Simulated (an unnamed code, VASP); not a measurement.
## Two plane-wave programs on Ca2PtS3

```
CELL_PARAMETERS angstrom
4.25257 0.00000 0.00000
-2.12629 3.68283 0.00000
0.00000 0.00000 7.43785
ATOMIC_POSITIONS crystal
Ca 0.66667 0.33333 0.26350
Ca 0.66667 0.33333 0.73650
Pt 0.00000 0.00000 0.00000
S 0.00000 0.00000 0.50000
S 0.33333 0.66667 0.00000
S 0.33333 0.66667 0.50000
```

Alike in both runs: task single point; functional r2SCAN; dispersion rVV10; k mesh 12 × 12 × 4; occupations fermi-dirac, width 0.03 eV; no spin polarisation.

|  | VASP | unnamed code |
| --- | --- | --- |
| version | VASP 6.6.1 | unnamed code |
| potentials or method | VASP PAW PBE potentials, release 64 (Ca_sv, Pt, S) | plane waves, PAW |
| plane-wave cutoff (eV) | 520 | 500 |
| valence electrons in the cell | 48 | 56 |

```tsv
	VASP	unnamed code	unnamed code less VASP
pressure (GPa)	0.0	-0.3	-0.25
traceless stress, the component that is largest in VASP (GPa)	0.37	0.28	-0.083
rms of the force components (eV/Å)	0.010	0.010	+0.0005
```

VASP's potentials were made for PBE, not for r2SCAN. Atom by atom the forces differ by 0.001 eV/Å (rms over components). VASP's potentials hold 48 valence electrons a cell and the unnamed code's 56, so a difference there can come from the potentials and not from the codes.

Spin-orbit coupling is off throughout.

Cost of the runs:

|  | VASP | unnamed code |
| --- | --- | --- |
| wall time | not given | 40 s |
| run on | 1 core | 2 threads |
| processor | AMD EPYC 9R14 (Zen 4) | Arm Neoverse V1 |
| launch command | `mpirun -np 1 vasp_std > vasp.out` | `dft run input.yaml --threads 2 --pin off --max-ram 2211MiB --backend cpu --events-out ev --progress --plain --runs-dir out` |

Each run was timed once on a shared host, so it is rough. A time includes anything else that the run computed. The unnamed code was a development build.
